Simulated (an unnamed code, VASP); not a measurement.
Two plane-wave programs on Sb

POSCAR

```
Sb
1.0
    2.1647005608      1.2497904515      3.8274104700
   -2.1647005608      1.2497904515      3.8274104700
    0.0000000000     -2.4995809030      3.8274104700
Sb
2
Direct
    0.2315156436      0.2315156436      0.2315156436
    0.7684843564      0.7684843564      0.7684843564
```

INCAR.step1

```
SYSTEM = Sb
PREC = Accurate
ENCUT = 550
ISMEAR = -1
SIGMA = 0.02
LREAL = .FALSE.
LASPH = .TRUE.
NELM = 120
NBANDS = 22
GGA = PE
ALGO = Normal
EDIFF = 1E-5
LWAVE = .TRUE.
LCHARG = .FALSE.
GGA_COMPAT = .FALSE.
```

The input INCAR.step2:

```
SYSTEM = Sb
PREC = Accurate
ENCUT = 550
EDIFF = 1E-6
ISMEAR = -1
SIGMA = 0.02
LREAL = .FALSE.
LASPH = .TRUE.
NELM = 120
ALGO = Normal
ISIF = 2
LWAVE = .FALSE.
LCHARG = .FALSE.
METAGGA = R2SCAN
LMIXTAU = .TRUE.
NBANDS = 22
ISTART = 1
GGA_COMPAT = .FALSE.
```

The input KPOINTS:

```
Automatic mesh
0
G
  8 8 8
  0 0 0
```

Input for the unnamed code:

```yaml
crystal:
  lattice:
    - [2.1647005608, 1.2497904515, 3.82741047]
    - [-2.1647005608, 1.2497904515, 3.82741047]
    - [0.0, -2.499580903, 3.82741047]
  atoms:
    - { symbol: Sb, position: [0.2315156436, 0.2315156436, 0.2315156436] }
    - { symbol: Sb, position: [0.7684843564, 0.7684843564, 0.7684843564] }
kpoints:
  mp_grid: { grid: [8, 8, 8] }
  band_path:
    path:
      - [0.0, 0.0, 0.0]
      - [0.5, 0.5, 0.5]
      - [0.7622491359, 0.2377508641, 0.5]
      - [0.5, -0.2377508641, 0.2377508641]
      - [0.5, 0.0, 0.0]
      - [0.368875432, -0.368875432, 0.0]
      - [0.631124568, 0.0, 0.368875432]
      - [0.5, 0.0, 0.5]
      - [0.125, 0.125, 0.375]
    npoints: 1
hamiltonian:
  xc: r2scan
scf:
  occupations: { method: fermi_dirac, width: 0.02 }
  n_extra_bands: 4
output:
  forces: true
  stress: true
  eigenvalues: true
```

Alike in both runs: task single point; functional r2SCAN; k mesh 8 × 8 × 8; occupations fermi-dirac, width 0.02 eV; no spin polarisation.

```csv
,VASP,unnamed code
version,VASP 6.6.1,unnamed code
potentials or method,"VASP PAW PBE potentials, release 64 (Sb_d_GW)","plane waves, PAW"
plane-wave cutoff (eV),550,500
valence electrons in the cell,30,30
```

|  | VASP | unnamed code | unnamed code less VASP |
| --- | --- | --- | --- |
| pressure (GPa) | 0.8 | 0.8 | +0.03 |
| traceless stress, the component that is largest in VASP (GPa) | 0.07 | 0.09 | +0.013 |
| rms of the force components (eV/Å) | 0.042 | 0.034 | -0.0074 |

VASP's potentials were made for PBE, not for r2SCAN. Atom by atom the forces differ by 0.007 eV/Å (rms over components).

Spin-orbit coupling is off throughout.

Time and hardware:

- unnamed code: 6.8 s of wall time on 2 threads of an Arm Neoverse V2, started by `dft run input.yaml --threads 2 --pin off --max-ram 3686MiB --backend cpu --events-out ev --progress --plain --runs-dir out`.

Each time is that of a single run on a host shared with other jobs, which can slow it. A time includes anything else that the run computed. The unnamed code was a development build.
